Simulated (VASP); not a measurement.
Write the native input for VASP 6.6.1 that does the following.

```yaml
Task: single point
Functional: PBE
Dispersion: D3(BJ)
Potentials_or_basis: VASP PAW PBE potentials, release 64 (Si, C)
Cutoff: 600 eV
k_mesh: 6 × 6 × 2
Occupations: gaussian, width 0.1 eV
Spin: no spin polarisation
Dipole_correction: no
Further_INCAR_settings: ALGO = Normal; EDIFF = 1e-06; NBANDS = 36
```

The structure of SiC lies in POSCAR:

```
SiC
1.0
    3.0950000000      0.0000000000      0.0000000000
   -1.5475000000      2.6803486247      0.0000000000
    0.0000000000      0.0000000000     15.1700000000
Si C
6 6
Direct
    0.0000000000      0.0000000000      0.1250000000
    0.0000000000      0.0000000000      0.6250000000
    0.3333333333      0.6666666667      0.2917000000
    0.6666666667      0.3333333333      0.7917000000
    0.3333333333      0.6666666667      0.9583000000
    0.6666666667      0.3333333333      0.4583000000
    0.0000000000      0.0000000000      0.0000000000
    0.0000000000      0.0000000000      0.5000000000
    0.3333333333      0.6666666667      0.1667000000
    0.6666666667      0.3333333333      0.6667000000
    0.3333333333      0.6666666667      0.8333000000
    0.6666666667      0.3333333333      0.3333000000
```

One way to write it, as run:

INCAR

```
PREC = Accurate
ENCUT = 600
EDIFF = 1E-6
ISMEAR = 0
SIGMA = 0.1
LREAL = F
LASPH = T
NELM = 120
ALGO = Normal
ISIF = 2
LWAVE = F
LCHARG = T
GGA = PE
IVDW = 12
LELF = T
LVHAR = T
NBANDS = 36
GGA_COMPAT = F
```

KPOINTS

```
regular mesh
0
Gamma
  6 6 2
```

Potentials or basis: VASP PAW PBE potentials, release 64 (Si, C).

Command:

```console
$ cat potpaw_PBE.64/Si/POTCAR potpaw_PBE.64/C/POTCAR > POTCAR
$ mpirun -np 1 vasp_std > vasp.out
```

It gave:

```json
{
  "Pressure": "-4.5 GPa",
  "Largest force": "0.147 eV/Å",
  "Band gap on the k mesh": "2.02 eV (least direct gap 3.11 eV)",
  "Dispersion energy per atom": "-0.297 eV"
}
```

Caveat: the cell stands under tension.

Run time: 2.3 min on 1 thread of Oxide Virtual Turin-like Processor, with other jobs on the host, peak memory 0.28 GiB.
